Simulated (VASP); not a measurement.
# Al9C in VASP: relaxation of the atoms with PBEsol

Aim: the relaxation of the atoms of Al9C with PBEsol.

All numbers are computed with VASP 6.6.1; they aren't measurements. Logs are shortened: lines on timing, memory, paths and dates and some standing lists are left out, and cuts for length are marked.

### 1 The cell of the first run

The cell holds a slab with vacuum, 10 atoms: a = 2.836 Å, b = 9.744 Å, c = 20.252 Å, α = 90.00°, β = 90.00°, γ = 98.37°.

### 2 Relaxation of the atoms, PBEsol

INCAR

```
SYSTEM = Al9C
ALGO = Normal ; DIPOL = 0.5 0.5 0.338
EDIFF = 1E-7 ; EDIFFG = -0.025
ENCUT = 520 ; GGA = PS
GGA_COMPAT = .FALSE. ; IBRION = 2
IDIPOL = 3 ; ISIF = 2
ISMEAR = 0 ; LASPH = .TRUE.
LCHARG = .FALSE. ; LDIPOL = .TRUE.
LREAL = .FALSE. ; LWAVE = .FALSE.
NELM = 120 ; NELMDL = -8
NELMIN = 4 ; NSW = 36
PREC = Accurate ; SIGMA = 0.1
```

KPOINTS

```
k-points
0
G
  9 3 1
  0 0 0
```

POSCAR

```
Al9C
1.0
    2.8360890835      0.0000000000      0.0000000000
   -1.4180445418      9.6401013233      0.0000000000
    0.0000000000      0.0000000000     20.2523775103
Al C
9 1
Selective dynamics
Direct
    0.5324569575      0.0649139150      0.1975076752  F F F
    0.6709806898      0.3419613796      0.2463716781  F F F
    0.2986854362      0.5973708725      0.2561444787  F F F
    0.9263901827      0.8527803654      0.2659172793  F F F
    0.0640247854      0.1277465533      0.3150759955  F F F
    0.2000840281      0.4041004178      0.3702277336  F F F
    0.8287416339      0.6594765634      0.3778305236  F F F
    0.4529560429      0.9112537669      0.3867831576  F F F
    0.5925587471      0.1816395529      0.4321654337  F F F
    0.5925587471      0.1816395529      0.5299317329  F F T
```

Potentials or basis: VASP PAW PBE potentials, release 64 (Al, C).

On the command line:

```console
$ cat potpaw_PBE.64/Al/POTCAR potpaw_PBE.64/C/POTCAR > POTCAR
$ mpirun -np 1 vasp_std > vasp.out
```

OUTCAR:

```text
SYSTEM = Al9C
   EDIFF = 1E-7
   EDIFFG = -0.025
   ENCUT = 520
   GGA = PS
   IBRION = 2
   ISIF = 2
   ISMEAR = 0
   LASPH = .TRUE.
   LREAL = .FALSE.
   NELM = 120
   NELMDL = -8
   NELMIN = 4
   NSW = 36
   PREC = Accurate

 ion  position               nearest neighbor table
   1  0.532  0.065  0.198-   5 2.84   5 2.84   2 2.85   4 2.85   4 2.85
   2  0.671  0.342  0.246-   3 2.85   3 2.85   1 2.85   5 2.87   5 2.87   6 2.94   6 2.95
   3  0.299  0.597  0.256-   2 2.85   4 2.85   4 2.85   2 2.85   7 2.90   7 2.91   6 2.97
   4  0.926  0.853  0.266-   5 2.83   3 2.85   3 2.85   1 2.85   1 2.85   8 2.88   8 2.89   7 2.93

   5  0.064  0.128  0.315-   9 2.81   9 2.81   4 2.83   1 2.84   1 2.84   2 2.87   2 2.87   6 2.89
                             8 2.91   8 2.92
   6  0.200  0.404  0.370-   7 2.84   7 2.85   9 2.86   9 2.87   5 2.89   2 2.94   2 2.95   3 2.97

   7  0.829  0.659  0.378-   8 2.81   8 2.82   6 2.84   6 2.85   3 2.90   3 2.91   4 2.93
   8  0.453  0.911  0.387-   9 2.76   7 2.81   7 2.82   4 2.88   4 2.89   5 2.91   5 2.92
   9  0.593  0.182  0.432-  10 1.98   8 2.76   5 2.81   5 2.81   6 2.86   6 2.87
  10  0.593  0.182  0.530-   9 1.98

  LATTYP: Found a base centered orthorhombic cell.
 ALAT       =     2.8360890835
 B/A-ratio  =     6.7981653887
 C/A-ratio  =     7.1409525279

  Lattice vectors:

 A1 = (   1.4180445418,  -9.6401013233,   0.0000000000)
 A2 = (   1.4180445417,   9.6401013233,   0.0000000000)
 A3 = (   0.0000000000,   0.0000000000,  20.2523775103)

Analysis of symmetry for initial positions (statically):
=====================================================================
 Subroutine PRICEL returns:
 Original cell was already a primitive cell.

 Routine SETGRP: Setting up the symmetry group for a
 base centered orthorhombic supercell.

 Subroutine GETGRP returns: Found  1 space group operations
 (whereof  1 operations were pure point group operations)
 out of a pool of  8 trial point group operations.

The static configuration has the point symmetry C_1 .

Analysis of symmetry for dynamics (positions and initial velocities):
=====================================================================
 Subroutine PRICEL returns:
 Original cell was already a primitive cell.

 Routine SETGRP: Setting up the symmetry group for a
 base centered orthorhombic supercell.

 Subroutine GETGRP returns: Found  1 space group operations
 (whereof  1 operations were pure point group operations)
 out of a pool of  8 trial point group operations.

The dynamic configuration has the point symmetry C_1 .

Analysis of constrained symmetry for selective dynamics:
=====================================================================
 Subroutine PRICEL returns:
 Original cell was already a primitive cell.

 Routine SETGRP: Setting up the symmetry group for a
 base centered orthorhombic supercell.

 Subroutine GETGRP returns: Found  1 space group operations
 (whereof  1 operations were pure point group operations)
 out of a pool of  8 trial point group operations.

The constrained configuration has the point symmetry C_1 .

 Subroutine INISYM returns: Found  1 space group operations
 (whereof  1 operations are pure point group operations),
 and found     1 'primitive' translations

----------------------------------------------------------------------------------------

                                     Primitive cell

  volume of cell :     553.7038

  direct lattice vectors                    reciprocal lattice vectors
     2.836089084  0.000000000  0.000000000     0.352598233  0.051866675  0.000000000
    -1.418044542  9.640101323  0.000000000     0.000000000  0.103733350  0.000000000
     0.000000000  0.000000000 20.252377510     0.000000000  0.000000000  0.049376919

  length of vectors
     2.836089084  9.743839276 20.252377510     0.356392573  0.103733350  0.049376919

  position of ions in fractional coordinates (direct lattice)
     0.532456958  0.064913915  0.197507675
     0.670980690  0.341961380  0.246371678
     0.298685436  0.597370873  0.256144479
     0.926390183  0.852780365  0.265917279
     0.064024785  0.127746553  0.315075996
     0.200084028  0.404100418  0.370227734
     0.828741634  0.659476563  0.377830524
     0.452956043  0.911253767  0.386783158
     0.592558747  0.181639553  0.432165434
     0.592558747  0.181639553  0.529931733

  ion indices of the primitive-cell ions
   primitive index   ion index
                 1           1
                 2           2
                 3           3
[... 26 lines left out ...]
  Shift w.r.t. Gamma in fractional coordinates (k-lattice)
     0.000000000  0.000000000  0.000000000

 -----------------------------------------------------------------------------
|                                                                             |
|           W    W    AA    RRRRR   N    N  II  N    N   GGGG   !!!           |
|           W    W   A  A   R    R  NN   N  II  NN   N  G    G  !!!           |
|           W    W  A    A  R    R  N N  N  II  N N  N  G       !!!           |
|           W WW W  AAAAAA  RRRRR   N  N N  II  N  N N  G  GGG   !            |
|           WW  WW  A    A  R   R   N   NN  II  N   NN  G    G                |
|           W    W  A    A  R    R  N    N  II  N    N   GGGG   !!!           |
|                                                                             |
|     Your reciprocal lattice and k-lattice belong to different lattice       |
|     classes:                                                                |
|                                                                             |
|        The reciprocal lattice is base centered orthorhombic,                |
|        whereas your k-lattice is simple monoclinic.                         |
|                                                                             |
|     Results are often still useful ...                                      |
|                                                                             |
 -----------------------------------------------------------------------------

 WARNING: IBZKPT: internal override: KBLOWUP is changed to .FALSE.
      ... skipping the blow-up phase ...

 Subroutine IBZKPT returns following result:
 ===========================================

 Found     14 irreducible k-points:

 Following reciprocal coordinates:
            Coordinates               Weight
  0.000000  0.000000  0.000000      1.000000
  0.111111  0.000000  0.000000      2.000000
  0.222222 -0.000000  0.000000      2.000000
  0.333333 -0.000000  0.000000      2.000000
  0.444444 -0.000000  0.000000      2.000000
  0.000000  0.333333  0.000000      2.000000
  0.111111  0.333333  0.000000      2.000000
  0.222222  0.333333  0.000000      2.000000
  0.333333  0.333333  0.000000      2.000000
  0.444444  0.333333  0.000000      2.000000
 -0.444444  0.333333  0.000000      2.000000
 -0.333333  0.333333  0.000000      2.000000
 -0.222222  0.333333  0.000000      2.000000
 -0.111111  0.333333  0.000000      2.000000
   k-points           NKPTS =     14   k-points in BZ     NKDIM =     14   number of bands    NBANDS=     21
   number of dos      NEDOS =    301   number of ions     NIONS =     10
   total plane-waves  NPLWV = 276480
   dimension x,y,z NGX =    24 NGY =   72 NGZ =  160
   dimension x,y,z NGXF=    48 NGYF=  144 NGZF=  320
   ions per type =               9   1
   NGX,Y,Z   is equivalent  to a cutoff of  14.07, 12.28, 13.13 a.u.
   NGXF,Y,Z  is equivalent  to a cutoff of  28.14, 24.57, 26.27 a.u.
 SYSTEM =  Al9C
   PREC   = accura    normal or accurate (medium, high low for compatibility)
   ISTART =      0    job   : 0-new  1-cont  2-samecut
   ICHARG =      2    charge: 1-file 2-atom 10-const
   ISPIN  =      1    spin polarized calculation?
   LNONCOLLINEAR =      F non collinear calculations
   LSORBIT =      F    spin-orbit coupling
   LASPH  =      T    aspherical Exc in radial PAW
   ENCUT  =  520.0 eV  38.22 Ry    6.18 a.u.   5.27 18.12 37.66*2*pi/ulx,y,z
   NELM   =    120;   NELMIN=  4; NELMDL= -8     # of ELM steps
   EDIFF  = 0.1E-06   stopping-criterion for ELM
   LREAL  =      F    real-space projection
   EDIFFG = -.3E-01   stopping-criterion for IOM
   NSW    =     36    number of steps for IOM
   IBRION =      2    ionic relax: 0-MD 1-quasi-New 2-CG
   NFREE  =      1    steps in history (QN), initial steepest desc. (CG)
   ISIF   =      2    stress and relaxation
   ISYM   =      2    0-nonsym 1-usesym 2-fastsym
   POTIM  = 0.5000    time-step for ionic-motion
   TEBEG  =    0.0;   TEEND  =   0.0 temperature during run
   PSTRESS=    0.0 pullay stress
   NELECT =      31.0000    total number of electrons
   NUPDOWN=      -1.0000    fix difference up-down
   EMIN   =  10.00;   EMAX   =-10.00  energy-range for DOS
   EFERMI =   0.00;   METHOD = LEGACY
   ISMEAR =     0;   SIGMA  =   0.10  broadening in eV -4-tet -1-fermi 0-gaus
   EFERMI_NEDOS =   21; number of points for ismear=-14 and -15
   IALGO  =     38    algorithm
   IMIX   =      4    mixing-type and parameters
     AMIX     =   0.40;   BMIX     =  1.00
     AMIX_MAG =   1.60;   BMIX_MAG =  1.00
  volume/ion in A,a.u.               =      55.37       373.66
  Fermi-wavevector in a.u.,A,eV,Ry     =   0.626281  1.183500  5.336593  0.392228
  Thomas-Fermi vector in A             =   1.687480
   LORBIT       =      0    0 simple, 1 ext, 2 COOP (PROOUT), +10 PAW based schemes
   GGA     = PS    functional components
   LHFCALC =     F    Hartree Fock is set to
   AEXX    =    0.0000 exact exchange contribution
   IVDW    =     0    specifies the selected vdW correction
   LEPSILON=     F    determine dielectric tensor
   LRPA    =     F    only Hartree local field effects (RPA)
 conjugate gradient relaxation of ions
 non-spin polarized calculation
 Gauss-broadening in eV      SIGMA  =   0.10
  energy-cutoff  :      520.00
  volume of cell :      553.70
 maximum number of plane-waves:     14935
 NGX is ok and might be reduce to    24

--------------------------------------- Ionic step        1  -------------------------------------------

 number of electron      31.0000000 magnetization

 Free energy of the ion-electron system (eV)
  ---------------------------------------------------
  ext. energy  EPLUGINS =         0.00000000
  ---------------------------------------------------
  free energy    TOTEN  =       -37.37120271 eV

  energy without entropy =      -37.35003267  energy(sigma->0) =      -37.36061769

------------------------ aborting loop because EDIFF is reached ----------------------------------------

  FORCE on cell =-STRESS in cart. coord.  units (eV):
  Direction    XX          YY          ZZ          XY          YZ          ZX
  --------------------------------------------------------------------------------------
  -------------------------------------------------------------------------------------
  Total       -9.4686579     -4.8360001     -0.5956328      0.9402076     -0.7520791      0.0023013
  in kB      -27.3981683    -13.9932761     -1.7235017      2.7205508     -2.1761890      0.0066590
  external PRESSURE =     -14.3716487 kB  Pullay stress =       0.0000000 kB
[... 75 lines left out ...]
--------------------------------------- Ionic step        3  -------------------------------------------

 number of electron      31.0000000 magnetization

 dipolmoment           0.000000      0.000000      0.294627 electrons x Angstroem

 Free energy of the ion-electron system (eV)
  ---------------------------------------------------
  ext. energy  EPLUGINS =         0.00000000
  ---------------------------------------------------
  free energy    TOTEN  =       -37.37412857 eV

  energy without entropy =      -37.35291014  energy(sigma->0) =      -37.36351936

 E-fermi :  -1.3326     XC(G=0):  -3.9610

 val. band max:       -1.4013649675   @ k =   0.2222   0.3333   0.0000
 cond. band min:      -1.2686998897   @ k =  -0.2222   0.3333   0.0000
 fundamental gap:      0.1326650778
 Fermi energy:        -1.3325994943

 k-point     1 :       0.0000    0.0000    0.0000
  band No.  band energies     occupation
      1     -11.6485      2.00000
      2     -11.0335      2.00000
      3      -9.9068      2.00000
      4      -9.8052      2.00000
      5      -8.9295      2.00000
      6      -7.2963      2.00000
[... 325 lines left out ...]
     20       0.7587      0.00000
     21       0.9501      0.00000

------------------------ aborting loop because EDIFF is reached ----------------------------------------

 vacuum level on the upper side and lower side of the slab       (xc-potential included)         0.863        -1.026

  FORCE on cell =-STRESS in cart. coord.  units (eV):
  Direction    XX          YY          ZZ          XY          YZ          ZX
  --------------------------------------------------------------------------------------
  -------------------------------------------------------------------------------------
  Total       -9.4595993     -4.8374894     -0.0588901      0.9274926     -0.7501224      0.0056861
  in kB      -27.3719565    -13.9975856     -0.1704024      2.6837594     -2.1705272      0.0164531
  external PRESSURE =     -13.8466482 kB  Pullay stress =       0.0000000 kB
[... 25 lines left out ...]
  FREE ENERGIE OF THE ION-ELECTRON SYSTEM (eV)
  ---------------------------------------------------
  free  energy   TOTEN  =       -37.3741285724 eV

  energy  without entropy=      -37.3529101423  energy(sigma->0) =      -37.36351936

 reached required accuracy - stopping structural energy minimisation

 vacuum level on the upper side and lower side of the slab         4.709         2.766
```

Run time: 13 min. Hardware: 1 thread of Intel Xeon 8259CL, shared host; peak memory 0.7 GiB.

Results:

```yaml
Free_energy: -37.3741 eV
Energy_gained_by_relaxing: 0.3 meV/atom
Ionic_steps: 3
Band_gap_on_the_k_mesh: zero (an odd number of electrons rules out a gap without spin polarisation)
```

The path:
```tsv
step	energy change (eV)	largest force on free atoms (eV/Å)	pressure (GPa)
1	0.0000	0.2610	-1.44
2	-0.0024	0.1151	-1.41
3	-0.0029	0.0003	-1.38
```

Final structure:
```yaml
crystal:
  lattice:
    - [2.83609, 0.00000, 0.00000]
    - [-1.41804, 9.64010, 0.00000]
    - [0.00000, 0.00000, 20.25238]
  atoms:
    - { symbol: Al, position: [0.53246, 0.06491, 0.19751] }
    - { symbol: Al, position: [0.67098, 0.34196, 0.24637] }
    - { symbol: Al, position: [0.29869, 0.59737, 0.25614] }
    - { symbol: Al, position: [0.92639, 0.85278, 0.26592] }
    - { symbol: Al, position: [0.06402, 0.12775, 0.31508] }
    - { symbol: Al, position: [0.20008, 0.40410, 0.37023] }
    - { symbol: Al, position: [0.82874, 0.65948, 0.37783] }
    - { symbol: Al, position: [0.45296, 0.91125, 0.38678] }
    - { symbol: Al, position: [0.59256, 0.18164, 0.43217] }
    - { symbol: C, position: [0.59256, 0.18164, 0.52884] }
```

Caveat: the PAW data sets were made with another functional, which shifts forces and pressure a little.

The gap in the log of VASP goes by the Fermi energy; the results here count the filled bands.